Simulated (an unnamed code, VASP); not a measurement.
WS2: VASP beside the unnamed code

INCAR

```
ALGO = Normal ; EDIFF = 1E-6
ENCUT = 520 ; GGA = PE
ISIF = 2 ; ISMEAR = 0
IVDW = 12 ; LASPH = True
LCHARG = False ; LREAL = False
LWAVE = False ; NBANDS = 20
NELM = 60 ; PREC = Accurate
SIGMA = 0.05
```

Contents of KPOINTS:

```
k-points
0
Gamma
  12 12 12
```

File POSCAR:

```
WS2
1.0
    1.6101500000      0.9296205359      5.1698666667
   -1.6101500000      0.9296205359      5.1698666667
    0.0000000000     -1.8592410719      5.1698666667
W S
1 2
Direct
    0.9993440419      0.9993440419      0.9993440419
    0.7527816504      0.7527816504      0.7527816504
    0.5791743077      0.5791743077      0.5791743077
```

Input for the unnamed code:

```yaml
crystal:
  lattice:
    - [1.61015, 0.9296205359, 5.1698666667]
    - [-1.61015, 0.9296205359, 5.1698666667]
    - [0.0, -1.8592410719, 5.1698666667]
  atoms:
    - { symbol: W, position: [0.9993440419, 0.9993440419, 0.9993440419] }
    - { symbol: S, position: [0.7527816504, 0.7527816504, 0.7527816504] }
    - { symbol: S, position: [0.5791743077, 0.5791743077, 0.5791743077] }
basis:
  ecutwfc: 420
kpoints:
  mp_grid: { grid: [12, 12, 12] }
hamiltonian:
  xc: pbe
  pseudopotentials: { kind: paw, paw: { folder: soft_1 } }
  dispersion: d3bj
scf:
  occupations: { method: gaussian, width: 0.05 }
output:
  forces: true
  stress: true
  eigenvalues: true
```

Alike in both runs: task single point; functional PBE; dispersion D3(BJ); k mesh 12 × 12 × 12; occupations gaussian, width 0.05 eV; no spin polarisation.

|  | VASP | unnamed code |
| --- | --- | --- |
| version | VASP 6.6.1 | unnamed code |
| potentials or method | VASP PAW PBE potentials, release 64 (W_sv, S) | scalar-relativistic, plane waves, PAW |
| plane-wave cutoff (eV) | 520 | 420 |
| valence electrons in the cell | 26 | 26 |

```tsv
	VASP	unnamed code	unnamed code less VASP
gap on the k mesh at the Fermi level (eV)	none	none	-
pressure (GPa)	27.3	27.4	+0.05
traceless stress, the component that is largest in VASP (GPa)	22.89	22.65	-0.238
rms of the force components (eV/Å)	2.103	2.096	-0.0067
```

Atom by atom the forces differ by 0.007 eV/Å (rms over components). A gap of «none» marks a metal or a gap that the smearing closes.

Neither program's run includes spin-orbit coupling.

Time and hardware:

- unnamed code: 16 s of wall time on 1 thread of an Arm Neoverse V1, started by `dft run input.yaml --threads 1 --pin off --max-ram 2048MiB --backend cpu --events-out ev --progress --plain --runs-dir out`.

Each run was timed once on a shared host, so it is rough. A run may also have computed things that aren't shown. The unnamed code was a development build.
